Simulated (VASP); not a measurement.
## Ti6O: single point with PBEsol

System: Ti6O, a slab with vacuum.

```xyz
7
Lattice="2.9000 0.0000 0.0000 0.0000 4.5906 0.0000 0.0000 0.0000 21.2063" Properties=species:S:1:pos:R:3 pbc="T T T"
Ti    0.0000    3.4429    4.0000
Ti    1.4500    1.1476    4.8371
Ti    1.4500    3.4429    6.5114
Ti    0.0000    1.1476    7.3248
Ti    0.0000    3.4429    8.9184
Ti    1.4500    1.1476    9.7063
O     1.4500    2.5248   10.5853
```

```json
{
  "Program": "VASP 6.6.1",
  "Task": "single point",
  "Functional": "PBEsol",
  "Potentials or basis": "VASP PAW PBE potentials, release 64 (Ti_sv, O)",
  "Cutoff": "520 eV",
  "k mesh": "9 × 6 × 1",
  "Occupations": "gaussian, width 0.1 eV",
  "Spin": "no spin polarisation",
  "Dipole correction": "yes",
  "Further INCAR settings": "ALGO = Normal; EDIFF = 1e-06; NBANDS = 48"
}
```

* Largest force: 4.187 eV/Å
* Band gap on the k mesh: zero (bands 39 and 40 overlap by 0.53 eV)

Forces on the atoms (eV/Å):
```
Ti   0.000  0.061  0.353
Ti   0.000 -0.085  0.091
Ti   0.000  0.163 -0.294
Ti   0.000 -0.084 -0.353
Ti   0.000 -0.621  0.980
Ti   0.000 -3.617 -0.941
O    0.000  4.183  0.164
```

Levels at points of the mesh, in eV from the Fermi level:
| k point | band 35 | band 36 | band 37 | band 38 | band 39 | band 40 | band 41 | band 42 | band 43 | band 44 |
| --- | --- | --- | --- | --- | --- | --- | --- | --- | --- | --- |
| (0.00, 0.00, 0.00) | -1.35 | -0.58 | -0.49 | 0.06 | 0.37 | 0.52 | 0.57 | 0.83 | 0.90 | 0.90 |
| (0.00, 0.50, 0.00) | -0.79 | -0.76 | -0.73 | -0.33 | 0.03 | 0.15 | 0.30 | 0.50 | 0.66 | 0.77 |

Wall time 6.1 min on 1 thread of Intel(R) Xeon(R) 6975P-C (Granite Rapids), with other jobs on the host, peak memory 0.45 GiB.

Caveat: the PAW data sets were made with another functional, which shifts forces and pressure a little.
